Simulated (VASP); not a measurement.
## Co: single point with LDA

Crystal: Co.

```
CELL_PARAMETERS angstrom
0.00000 2.39498 2.39498
2.39498 0.00000 2.39498
2.39498 2.39498 0.00000
ATOMIC_POSITIONS crystal
Co 0.12500 0.12500 0.12500
Co 0.87500 0.87500 0.87500
```

This isn't the form of Co at room conditions, which is hcp.

| Quantity | Value |
| --- | --- |
| Program | VASP 6.6.1 |
| Task | single point |
| Functional | LDA |
| Potentials or basis | VASP PAW LDA potentials, release 64 (Co) |
| Cutoff | 600 eV |
| k mesh | 11 × 11 × 11 |
| Occupations | fermi-dirac, width 0.05 eV |
| Spin | non-collinear spin, typed start, spin-orbit coupling |
| Starting moments | [[0.0, 0.0, 1.7], [-0.0, -0.0, -1.7]] μB |
| Dipole correction | no |
| Further INCAR settings | ALGO = Normal; EDIFF = 1e-06; NBANDS = 30 |

| Item | Value |
| --- | --- |
| Pressure | -1.7 GPa |
| Net moment | 0.00 μB per cell |
| Valence electrons inside the program's atomic spheres | Co 8.47 |

Moments on the atoms (μB; x, y, z):
```
Co  0.00 0.00 0.00
Co  0.00 0.00 0.00
```

It took 13 min on 1 thread of Oxide Virtual Turin-like Processor, with other jobs on the host, peak memory 0.37 GiB.
